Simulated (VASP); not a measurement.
# La (Pm-3m) in VASP: a series of runs, part 2 of 2

VASP 6.6.1.

## Step 5: Single point, PBE, non-collinear spin, zero start, spin-orbit coupling

This run uses another cell than the first one, of 36.51 Å³/atom.

Contents of INCAR:

```
  PREC = Accurate
  ENCUT = 500
  EDIFF = 1E-6
  ISMEAR = -1
  SIGMA = 0.05
  LREAL = F
  LASPH = T
  NELM = 200
  ALGO = Normal
  ISIF = 2
  LWAVE = F
  LCHARG = T
  MAGMOM = 0 0 0
  LORBIT = 11
  LSORBIT = T
  GGA_COMPAT = F
  LORBMOM = T
  LMAXMIX = 6
  GGA = PE
  LVHAR = T
  NBANDS = 22
```

Contents of KPOINTS:

```
Automatic mesh
0
Gamma
  11 11 11
```

Contents of POSCAR:

```
La
1.0
    3.3175402633      0.0000000000      0.0000000000
    0.0000000000      3.3175402633      0.0000000000
    0.0000000000      0.0000000000      3.3175402633
La
1
Direct
    0.0000000000      0.0000000000      0.0000000000
```

Potentials or basis: VASP PAW PBE potentials, release 64 (La).

Run with:

```console
> cat potpaw_PBE.64/La/POTCAR > POTCAR
> mpirun -np 1 vasp_ncl > vasp.out
```

OUTCAR:

```text
PREC = Accurate
   ENCUT = 500
   EDIFF = 1E-6
   ISMEAR = -1
   LREAL = F
   LASPH = T
   NELM = 200
   ISIF = 2
   LORBIT = 11
   LSORBIT = T
   GGA = PE

 ion  position               nearest neighbor table
   1  0.000  0.000  0.000-

  LATTYP: Found a simple cubic cell.
 ALAT       =     3.3175402633

  Lattice vectors:

 A1 = (   3.3175402633,   0.0000000000,   0.0000000000)
 A2 = (   0.0000000000,   3.3175402633,   0.0000000000)
 A3 = (   0.0000000000,   0.0000000000,   3.3175402633)

Analysis of symmetry for initial positions (statically):
=====================================================================
 Subroutine PRICEL returns:
 Original cell was already a primitive cell.

 Routine SETGRP: Setting up the symmetry group for a
 simple cubic supercell.

 Subroutine GETGRP returns: Found 48 space group operations
 (whereof 48 operations were pure point group operations)
 out of a pool of 48 trial point group operations.

The static configuration has the point symmetry O_h .

Analysis of symmetry for dynamics (positions and initial velocities):
=====================================================================
 Subroutine PRICEL returns:
 Original cell was already a primitive cell.

 Routine SETGRP: Setting up the symmetry group for a
 simple cubic supercell.

 Subroutine GETGRP returns: Found 48 space group operations
 (whereof 48 operations were pure point group operations)
 out of a pool of 48 trial point group operations.

The dynamic configuration has the point symmetry O_h .

Analysis of structural, dynamic, and magnetic symmetry:
=====================================================================
 Subroutine PRICEL returns:
 Original cell was already a primitive cell.

 Routine SETGRP: Setting up the symmetry group for a
 simple cubic supercell.

 Subroutine GETGRP returns: Found 48 space group operations
 (whereof 48 operations were pure point group operations)
 out of a pool of 48 trial point group operations.

The overall configuration has the point symmetry O_h .

 Subroutine INISYM returns: Found 48 space group operations
 (whereof 48 operations are pure point group operations),
 and found     1 'primitive' translations

----------------------------------------------------------------------------------------

                                     Primitive cell

  volume of cell :      36.5131

  direct lattice vectors                    reciprocal lattice vectors
     3.317540263  0.000000000  0.000000000     0.301428143  0.000000000  0.000000000
     0.000000000  3.317540263  0.000000000     0.000000000  0.301428143  0.000000000
     0.000000000  0.000000000  3.317540263     0.000000000  0.000000000  0.301428143

  length of vectors
     3.317540263  3.317540263  3.317540263     0.301428143  0.301428143  0.301428143

  position of ions in fractional coordinates (direct lattice)
     0.000000000  0.000000000  0.000000000

  ion indices of the primitive-cell ions
   primitive index   ion index
                 1           1

----------------------------------------------------------------------------------------

 KPOINTS: Automatic mesh

Automatic generation of k-mesh.
 Grid dimensions read from file:
 generate k-points for:   11   11   11
[... 98 lines left out ...]
   NGX = 13   NGY = 13   NGZ = 13

 number of electron      11.0000002 magnetization       0.0000000      0.0000000      0.0000000

 number of electron      11.0000002 magnetization      -0.0000000     -0.0000000     -0.0000000

 number of electron      11.0000002 magnetization       0.0000000     -0.0000000     -0.0000000

 Free energy of the ion-electron system (eV)
  ---------------------------------------------------
  ext. energy  EPLUGINS =         0.00000000
  ---------------------------------------------------
  free energy    TOTEN  =        -4.67952774 eV

  energy without entropy =       -4.65889472  energy(sigma->0) =       -4.66921123

 E-fermi :   7.8777     XC(G=0):  -9.5751

 val. band max:        7.8669436158   @ k =   0.4545   0.2727   0.0000
 cond. band min:       7.8866879794   @ k =   0.1818   0.0909   0.0000
 fundamental gap:      0.0197443636
 Fermi energy:         7.8776997781

 k-point     1 :       0.0000    0.0000    0.0000
  band No.  band energies     occupation
      1     -25.2166      1.00000
      2     -25.2166      1.00000
      3      -9.6188      1.00000
      4      -9.6188      1.00000
      5      -7.1419      1.00000
      6      -7.1419      1.00000
[... 589 lines left out ...]
     21       9.9442      0.00000
     22       9.9450      0.00000

 [... further k-points ...]

------------------------ aborting loop because EDIFF is reached ----------------------------------------

  FORCE on cell =-STRESS in cart. coord.  units (eV):
  Direction    XX          YY          ZZ          XY          YZ          ZX
  --------------------------------------------------------------------------------------
  -------------------------------------------------------------------------------------
  Total        0.0046808      0.0046808      0.0046808      0.0000000     -0.0000000     -0.0000000
  in kB        0.2053912      0.2053912      0.2053912      0.0000000     -0.0000000     -0.0000000
  external PRESSURE =       0.2053912 kB  Pullay stress =       0.0000000 kB

 VOLUME and BASIS-vectors are now :
 -----------------------------------------------------------------------------
  energy-cutoff  :      500.00
  volume of cell :       36.51
      direct lattice vectors                 reciprocal lattice vectors
     3.317540263  0.000000000  0.000000000     0.301428143  0.000000000  0.000000000
     0.000000000  3.317540263  0.000000000     0.000000000  0.301428143  0.000000000
     0.000000000  0.000000000  3.317540263     0.000000000  0.000000000  0.301428143

 POSITION                                       TOTAL-FORCE (eV/Angst)
 -----------------------------------------------------------------------------------
      0.00000      0.00000      0.00000         0.000000      0.000000      0.000000
 -----------------------------------------------------------------------------------
    total drift:                                0.000000      0.000000      0.000000

  FREE ENERGIE OF THE ION-ELECTRON SYSTEM (eV)
  ---------------------------------------------------
  free  energy   TOTEN  =        -4.6795277434 eV

  energy  without entropy=       -4.6588947151  energy(sigma->0) =       -4.66921123

 orbital moment (x)

 # of ion     p       d       f       tot
 ------------------------------------------------
  1         0.000   0.000   0.000   0.000
 ------------------------------------------------
            0.000   0.000   0.000   0.000

 orbital moment (y)

 # of ion     p       d       f       tot
 ------------------------------------------------
  1         0.000   0.000  -0.000  -0.000
 ------------------------------------------------
            0.000   0.000  -0.000  -0.000

 orbital moment (z)

 # of ion     p       d       f       tot
 ------------------------------------------------
  1         0.000  -0.000   0.000   0.000
 ------------------------------------------------
            0.000  -0.000   0.000   0.000

 Spin-Orbit-Coupling matrix elements

 Ion:    1  E_soc:     -0.5980078
 l=   1
     0.0000000    -0.0979845    -0.0979845
    -0.0979845     0.0000000    -0.0979845
    -0.0979845    -0.0979845     0.0000000
 l=   2
     0.0000000    -0.0005206     0.0000000    -0.0005206    -0.0009331
    -0.0005206     0.0000000    -0.0006998    -0.0005206    -0.0002333
     0.0000000    -0.0006998     0.0000000    -0.0006998     0.0000000
    -0.0005206    -0.0005206    -0.0006998     0.0000000    -0.0002333
    -0.0009331    -0.0002333     0.0000000    -0.0002333     0.0000000
 l=   3
     0.0000000    -0.0000113     0.0000000     0.0000000     0.0000000    -0.0000441    -0.0001655
    -0.0000113     0.0000000    -0.0000188     0.0000000    -0.0000188    -0.0000301    -0.0000113
     0.0000000    -0.0000188     0.0000000    -0.0001198    -0.0000341    -0.0000357     0.0000000
     0.0000000     0.0000000    -0.0001198     0.0000000    -0.0001198     0.0000000     0.0000000
     0.0000000    -0.0000188    -0.0000341    -0.0001198     0.0000000    -0.0000357     0.0000000
    -0.0000441    -0.0000301    -0.0000357     0.0000000    -0.0000357     0.0000000    -0.0000441
    -0.0001655    -0.0000113     0.0000000     0.0000000     0.0000000    -0.0000441     0.0000000

 total charge

# of ion       s       p       d       f       tot
--------------------------------------------------
    1        2.042   5.540   1.022   0.119   8.723

 magnetization (x)

# of ion       s       p       d       f       tot
--------------------------------------------------
    1        0.000   0.000   0.000   0.000   0.000

 magnetization (y)

# of ion       s       p       d       f       tot
--------------------------------------------------
    1       -0.000   0.000  -0.000   0.000  -0.000

 magnetization (z)

# of ion       s       p       d       f       tot
--------------------------------------------------
    1        0.000   0.000   0.000  -0.000   0.000
```

OSZICAR:

```text
N       E                     dE             d eps       ncg     rms          rms(c)
DAV:   1     0.122408880436E+03    0.12241E+03   -0.36567E+03  2496   0.134E+03
DAV:   2     0.118476329571E+02   -0.11056E+03   -0.10679E+03  3248   0.244E+02
DAV:   3    -0.321552796218E+01   -0.15063E+02   -0.14244E+02  3732   0.113E+02
DAV:   4    -0.458397442006E+01   -0.13684E+01   -0.13146E+01  4862   0.301E+01
DAV:   5    -0.468049949810E+01   -0.96525E-01   -0.94524E-01  4240   0.771E+00    0.268E+00
DAV:   6    -0.467874576318E+01    0.17537E-02   -0.12149E-01  4854   0.290E+00    0.155E+00
DAV:   7    -0.467702421805E+01    0.17215E-02   -0.44847E-02  4096   0.196E+00    0.405E-01
DAV:   8    -0.467869621445E+01   -0.16720E-02   -0.59414E-03  4770   0.709E-01    0.197E-01
DAV:   9    -0.467864504298E+01    0.51171E-04   -0.20633E-04  4168   0.105E-01    0.205E-01
DAV:  10    -0.467922210225E+01   -0.57706E-03   -0.36260E-04  4328   0.153E-01    0.177E-01
DAV:  11    -0.467954037623E+01   -0.31827E-03   -0.79601E-04  4088   0.366E-01    0.283E-02
DAV:  12    -0.467954203019E+01   -0.16540E-05   -0.50278E-05  4594   0.109E-01    0.296E-02
DAV:  13    -0.467952855995E+01    0.13470E-04   -0.17670E-05  4024   0.480E-02    0.114E-02
DAV:  14    -0.467952774344E+01    0.81651E-06   -0.74955E-06  4770   0.336E-02
   1 F= -.46795277E+01 E0= -.46692112E+01  d E =-.206330E-01  mag=     0.0000     0.0000     0.0000
```

Run time: 67 s. Hardware: 1 thread of Intel Xeon 8481C, shared host; peak memory 0.25 GiB.

What came out:

```yaml
Free_energy: -4.6795 eV
Pressure: 0.0 GPa
Net_moment: 0.00 μB per cell
Valence_electrons_inside_the_program's_atomic_spheres: La 8.72
```

Moments on the atoms (μB; x, y, z):
```
La  0.00 0.00 0.00
```

## Step 6: Overview

```tsv
level	spin	cell	gap on the mesh (eV)	pressure (GPa)
PBEsol	off	a = 3.361 Å, 1 atom	none	-2.8
PBEsol	off	a = 3.318 Å, 1 atom	none	-2.1
PBE	off	a = 3.318 Å, 1 atom	none	0.0
PBE	non-collinear, zero start, SOC	a = 3.318 Å, 1 atom	-	0.0
```

Alike in all rows: task single point; potentials or basis VASP PAW PBE potentials, release 64 (La); k mesh 11 × 11 × 11; cutoff (eV) 500; smearing fermi-dirac 0.05 eV.

Caveats: spin-orbit coupling is left out, which moves the levels of the heavy elements (at least some runs); the PAW data sets were made with another functional, which shifts forces and pressure a little (at least some runs).

Total energies depend on the potentials used, so only differences within one code and one set of settings carry meaning.

The gap in the log of VASP goes by the Fermi energy; the results here count the filled bands.